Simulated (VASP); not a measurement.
# Be3ZnSe4 (P-4m2) in VASP: a series of runs

The runs below take Be3ZnSe4 through single point, relaxation of cell and atoms, with PBE.

All numbers are computed with VASP 6.6.1; they aren't measurements. Logs are shortened: lines on timing, memory, paths and dates and some standing lists are left out, and cuts for length are marked.

## (1) The cell of the first run

It takes space group P-4m2 (No. 115, tetragonal). Conventional cell: a = 3.796 Å, b = 3.796 Å, c = 10.478 Å, α = 90.00°, β = 90.00°, γ = 90.00°. Be (site symmetry 2mm) has 4 Se at 2.26 to 2.27 Å within 3.0 Å. Be (site symmetry -4m2) has 4 Se at 2.27 Å within 3.0 Å. Zn (site symmetry -4m2) has 4 Se at 2.44 Å within 3.2 Å. Se (site symmetry 2mm) has 2 Be at 2.26 Å and 2 Zn at 2.44 Å within 3.0 Å. Se (site symmetry 2mm) has 4 Be at 2.27 Å within 3.0 Å.

## (2) Single point, PBE

The input, INCAR:

```
PREC = Accurate ; ENCUT = 600
EDIFF = 1E-6 ; ISMEAR = 0
SIGMA = 0.15 ; LREAL = F
LASPH = T ; NELM = 120
ALGO = Normal ; ISIF = 2
LWAVE = F ; LCHARG = F
GGA = PE ; NBANDS = 31
GGA_COMPAT = F
```

The input, KPOINTS:

```
Automatic mesh
0
Gamma
  3 3 2
```

The input, POSCAR:

```
Be3ZnSe4
1.0
    3.7957524587      0.0000000000      0.0000000000
    0.0000000000      3.7957524587      0.0000000000
    0.0000000000      0.0000000000     10.4780848163
Be Zn Se
3 1 4
Direct
    0.5000000000      0.5000000000      0.7371351263
    0.0000000000      0.0000000000      0.5000000000
    0.5000000000      0.5000000000      0.2628648737
    0.0000000000      0.0000000000      0.0000000000
    0.0000000000      0.5000000000      0.8536653920
    0.5000000000      0.0000000000      0.6183525458
    0.5000000000      0.0000000000      0.1463346080
    0.0000000000      0.5000000000      0.3816474542
```

Potentials or basis: VASP PAW PBE potentials, release 64 (Be, Zn, Se).

Started as:

```bash
cat potpaw_PBE.64/Be/POTCAR potpaw_PBE.64/Zn/POTCAR potpaw_PBE.64/Se/POTCAR > POTCAR
mpirun -np 1 vasp_std > vasp.out
```

OUTCAR:

```text
PREC = Accurate
   ENCUT = 600
   EDIFF = 1E-6
   ISMEAR = 0
   LREAL = F
   LASPH = T
   NELM = 120
   ISIF = 2
   GGA = PE

 ion  position               nearest neighbor table
   1  0.500  0.500  0.737-   5 2.26   5 2.26   6 2.27   6 2.27
   2  0.000  0.000  0.500-   6 2.27   8 2.27   8 2.27   6 2.27
   3  0.500  0.500  0.263-   7 2.26   7 2.26   8 2.27   8 2.27
   4  0.000  0.000  0.000-   5 2.44   7 2.44   5 2.44   7 2.44
   5  0.000  0.500  0.854-   1 2.26   1 2.26   4 2.44   4 2.44
   6  0.500  0.000  0.618-   2 2.27   2 2.27   1 2.27   1 2.27
   7  0.500  0.000  0.146-   3 2.26   3 2.26   4 2.44   4 2.44
   8  0.000  0.500  0.382-   2 2.27   2 2.27   3 2.27   3 2.27

  LATTYP: Found a simple tetragonal cell.
 ALAT       =     3.7957524587
 C/A-ratio  =     2.7604763299

  Lattice vectors:

 A1 = (   3.7957524587,   0.0000000000,   0.0000000000)
 A2 = (   0.0000000000,   3.7957524587,   0.0000000000)
 A3 = (   0.0000000000,   0.0000000000,  10.4780848163)

Analysis of symmetry for initial positions (statically):
=====================================================================
 Subroutine PRICEL returns:
 Original cell was already a primitive cell.

 Routine SETGRP: Setting up the symmetry group for a
 simple tetragonal supercell.

 Subroutine GETGRP returns: Found  8 space group operations
 (whereof  8 operations were pure point group operations)
 out of a pool of 16 trial point group operations.

The static configuration has the point symmetry D_2d.

Analysis of symmetry for dynamics (positions and initial velocities):
=====================================================================
 Subroutine PRICEL returns:
 Original cell was already a primitive cell.

 Routine SETGRP: Setting up the symmetry group for a
 simple tetragonal supercell.

 Subroutine GETGRP returns: Found  8 space group operations
 (whereof  8 operations were pure point group operations)
 out of a pool of 16 trial point group operations.

The dynamic configuration has the point symmetry D_2d.

 Subroutine INISYM returns: Found  8 space group operations
 (whereof  8 operations are pure point group operations),
 and found     1 'primitive' translations

----------------------------------------------------------------------------------------

                                     Primitive cell

  volume of cell :     150.9655

  direct lattice vectors                    reciprocal lattice vectors
     3.795752459  0.000000000  0.000000000     0.263452375  0.000000000  0.000000000
     0.000000000  3.795752459  0.000000000     0.000000000  0.263452375  0.000000000
     0.000000000  0.000000000 10.478084816     0.000000000  0.000000000  0.095437288

  length of vectors
     3.795752459  3.795752459 10.478084816     0.263452375  0.263452375  0.095437288

  position of ions in fractional coordinates (direct lattice)
     0.500000000  0.500000000  0.737135126
     0.000000000  0.000000000  0.500000000
     0.500000000  0.500000000  0.262864874
     0.000000000  0.000000000  0.000000000
     0.000000000  0.500000000  0.853665392
     0.500000000  0.000000000  0.618352546
     0.500000000  0.000000000  0.146334608
     0.000000000  0.500000000  0.381647454

  ion indices of the primitive-cell ions
   primitive index   ion index
                 1           1
                 2           2
                 3           3
                 4           4
                 5           5
                 6           6
                 7           7
                 8           8

----------------------------------------------------------------------------------------

 KPOINTS: Automatic mesh

Automatic generation of k-mesh.
 Grid dimensions read from file:
 generate k-points for:    3    3    2

 Generating k-lattice:

  Cartesian coordinates                     Fractional coordinates (reciprocal lattice)
     0.087817458  0.000000000  0.000000000     0.333333333  0.000000000  0.000000000
     0.000000000  0.087817458  0.000000000     0.000000000  0.333333333  0.000000000
     0.000000000  0.000000000  0.047718644     0.000000000  0.000000000  0.500000000

  Length of vectors
     0.087817458  0.087817458  0.047718644

  Shift w.r.t. Gamma in fractional coordinates (k-lattice)
     0.000000000  0.000000000  0.000000000

 Subroutine IBZKPT returns following result:
 ===========================================

 Found      6 irreducible k-points:

 Following reciprocal coordinates:
            Coordinates               Weight
  0.000000  0.000000  0.000000      1.000000
  0.333333  0.000000  0.000000      4.000000
  0.333333  0.333333  0.000000      4.000000
  0.000000  0.000000  0.500000      1.000000
  0.333333  0.000000  0.500000      4.000000
  0.333333  0.333333  0.500000      4.000000
   k-points           NKPTS =      6   k-points in BZ     NKDIM =      6   number of bands    NBANDS=     31
   number of dos      NEDOS =    301   number of ions     NIONS =      8
   total plane-waves  NPLWV =  75600
   dimension x,y,z NGX =    30 NGY =   30 NGZ =   84
   dimension x,y,z NGXF=    60 NGYF=   60 NGZF=  168
   ions per type =               3   1   4
   NGX,Y,Z   is equivalent  to a cutoff of  13.14, 13.14, 13.33 a.u.
   NGXF,Y,Z  is equivalent  to a cutoff of  26.28, 26.28, 26.65 a.u.
 SYSTEM =  unknown system
   PREC   = accura    normal or accurate (medium, high low for compatibility)
   ISTART =      0    job   : 0-new  1-cont  2-samecut
   ICHARG =      2    charge: 1-file 2-atom 10-const
   ISPIN  =      1    spin polarized calculation?
   LNONCOLLINEAR =      F non collinear calculations
   LSORBIT =      F    spin-orbit coupling
   LASPH  =      T    aspherical Exc in radial PAW
   ENCUT  =  600.0 eV  44.10 Ry    6.64 a.u.   7.58  7.58 20.93*2*pi/ulx,y,z
   NELM   =    120;   NELMIN=  2; NELMDL= -5     # of ELM steps
   EDIFF  = 0.1E-05   stopping-criterion for ELM
   LREAL  =      F    real-space projection
   EDIFFG = 0.1E-04   stopping-criterion for IOM
   NSW    =      0    number of steps for IOM
   IBRION =     -1    ionic relax: 0-MD 1-quasi-New 2-CG
   NFREE  =      0    steps in history (QN), initial steepest desc. (CG)
   ISIF   =      2    stress and relaxation
   ISYM   =      2    0-nonsym 1-usesym 2-fastsym
   POTIM  = 0.5000    time-step for ionic-motion
   TEBEG  =    0.0;   TEEND  =   0.0 temperature during run
   PSTRESS=    0.0 pullay stress
   NELECT =      42.0000    total number of electrons
   NUPDOWN=      -1.0000    fix difference up-down
   EMIN   =  10.00;   EMAX   =-10.00  energy-range for DOS
   EFERMI =   0.00;   METHOD = LEGACY
   ISMEAR =     0;   SIGMA  =   0.15  broadening in eV -4-tet -1-fermi 0-gaus
   EFERMI_NEDOS =   21; number of points for ismear=-14 and -15
   IALGO  =     38    algorithm
   IMIX   =      4    mixing-type and parameters
     AMIX     =   0.40;   BMIX     =  1.00
     AMIX_MAG =   1.60;   BMIX_MAG =  1.00
  volume/ion in A,a.u.               =      18.87       127.35
  Fermi-wavevector in a.u.,A,eV,Ry     =   1.068724  2.019595 15.540166  1.142170
  Thomas-Fermi vector in A             =   2.204381
   LORBIT       =      0    0 simple, 1 ext, 2 COOP (PROOUT), +10 PAW based schemes
   GGA     = PE    functional components
   LHFCALC =     F    Hartree Fock is set to
   AEXX    =    0.0000 exact exchange contribution
   IVDW    =     0    specifies the selected vdW correction
   LEPSILON=     F    determine dielectric tensor
   LRPA    =     F    only Hartree local field effects (RPA)
 non-spin polarized calculation
 Gauss-broadening in eV      SIGMA  =   0.15
  energy-cutoff  :      600.00
  volume of cell :      150.97
 maximum number of plane-waves:      5054
 NGX is ok and might be reduce to    30

 number of electron      42.0000016 magnetization

 Free energy of the ion-electron system (eV)
  ---------------------------------------------------
  ext. energy  EPLUGINS =         0.00000000
  ---------------------------------------------------
  free energy    TOTEN  =       -32.10574906 eV

  energy without entropy =      -32.10574906  energy(sigma->0) =      -32.10574906

 E-fermi :   3.4309     XC(G=0):  -9.3089

 val. band max:        2.7205294707   @ k =   0.0000   0.0000   0.0000
 cond. band min:       5.2439059805   @ k =   0.0000   0.0000   0.0000
 fundamental gap:      2.5233765098
 Fermi energy:         3.4309097894

 k-point     1 :       0.0000    0.0000    0.0000
  band No.  band energies     occupation
      1     -10.8462      2.00000
      2     -10.2429      2.00000
      3     -10.0334      2.00000
      4      -9.2100      2.00000
      5      -3.6822      2.00000
      6      -3.6774      2.00000
[... 23 lines left out ...]
     30       8.0862      0.00000
     31       8.1308      0.00000

 k-point     2 :       0.3333    0.0000    0.0000
  band No.  band energies     occupation
      1     -10.2713      2.00000
      2      -9.8854      2.00000
      3      -9.7576      2.00000
      4      -9.3648      2.00000
      5      -3.6979      2.00000
      6      -3.6560      2.00000
[... 23 lines left out ...]
     30       9.1187      0.00000
     31       9.3828      0.00000

 k-point     3 :       0.3333    0.3333    0.0000
  band No.  band energies     occupation
      1      -9.8087      2.00000
      2      -9.5747      2.00000
      3      -9.4972      2.00000
      4      -9.2975      2.00000
      5      -3.6732      2.00000
      6      -3.5810      2.00000
[... 23 lines left out ...]
     30      10.2197      0.00000
     31      10.5509      0.00000

 k-point     4 :       0.0000    0.0000    0.5000
  band No.  band energies     occupation
      1     -10.7288      2.00000
      2     -10.5747      2.00000
      3      -9.6373      2.00000
      4      -9.3977      2.00000
      5      -3.7030      2.00000
      6      -3.6776      2.00000
[... 23 lines left out ...]
     30       8.5091      0.00000
     31       8.5091      0.00000

 k-point     5 :       0.3333    0.0000    0.5000
  band No.  band energies     occupation
      1     -10.1900      2.00000
      2     -10.0898      2.00000
      3      -9.5624      2.00000
      4      -9.4357      2.00000
      5      -3.6984      2.00000
      6      -3.6560      2.00000
[... 23 lines left out ...]
     30       9.3626      0.00000
     31       9.6700      0.00000

 k-point     6 :       0.3333    0.3333    0.5000
  band No.  band energies     occupation
      1      -9.7557      2.00000
      2      -9.6950      2.00000
      3      -9.4000      2.00000
      4      -9.3273      2.00000
      5      -3.6777      2.00000
      6      -3.5799      2.00000
[... 23 lines left out ...]
     30      10.1723      0.00000
     31      10.2717      0.00000

------------------------ aborting loop because EDIFF is reached ----------------------------------------

  FORCE on cell =-STRESS in cart. coord.  units (eV):
  Direction    XX          YY          ZZ          XY          YZ          ZX
  --------------------------------------------------------------------------------------
  -------------------------------------------------------------------------------------
  Total        0.2609696      0.2609696      0.4707632      0.0000000      0.0000000      0.0000000
  in kB        2.7696370      2.7696370      4.9961497      0.0000000      0.0000000      0.0000000
  external PRESSURE =       3.5118079 kB  Pullay stress =       0.0000000 kB

 VOLUME and BASIS-vectors are now :
 -----------------------------------------------------------------------------
  energy-cutoff  :      600.00
  volume of cell :      150.97
      direct lattice vectors                 reciprocal lattice vectors
     3.795752459  0.000000000  0.000000000     0.263452375  0.000000000  0.000000000
     0.000000000  3.795752459  0.000000000     0.000000000  0.263452375  0.000000000
     0.000000000  0.000000000 10.478084816     0.000000000  0.000000000  0.095437288

 POSITION                                       TOTAL-FORCE (eV/Angst)
 -----------------------------------------------------------------------------------
      1.89788      1.89788      7.72376         0.000000      0.000000      0.015671
      0.00000      0.00000      5.23904        -0.000000     -0.000000      0.000000
      1.89788      1.89788      2.75432         0.000000      0.000000     -0.015671
      0.00000      0.00000      0.00000         0.000000     -0.000000      0.000000
      0.00000      1.89788      8.94478         0.000000     -0.000000     -0.082187
      1.89788      0.00000      6.47915         0.000000     -0.000000      0.001174
      1.89788      0.00000      1.53331         0.000000     -0.000000      0.082187
      0.00000      1.89788      3.99893         0.000000      0.000000     -0.001174
 -----------------------------------------------------------------------------------
    total drift:                                0.000000      0.000000     -0.000000

  FREE ENERGIE OF THE ION-ELECTRON SYSTEM (eV)
  ---------------------------------------------------
  free  energy   TOTEN  =       -32.1057490597 eV

  energy  without entropy=      -32.1057490597  energy(sigma->0) =      -32.10574906
```

Wall time 46 s (1 thread of Intel Xeon 8259CL, shared host); peak memory 0.26 GiB.

Results:

```yaml
Free_energy: -32.1057 eV
Pressure: 0.4 GPa
Largest_force: 0.082 eV/Å
Band_gap_on_the_k_mesh: 2.52 eV
```

Forces in eV/Å, atoms in the order of the input:
```
Be   0.000  0.000  0.016
Be   0.000  0.000  0.000
Be   0.000  0.000 -0.016
Zn   0.000  0.000  0.000
Se   0.000  0.000 -0.082
Se   0.000  0.000  0.001
Se   0.000  0.000  0.082
Se   0.000  0.000 -0.001
```

Caveat: the k points lie up to 0.55 Å⁻¹ apart.

(Continued in part 2 of 3.)
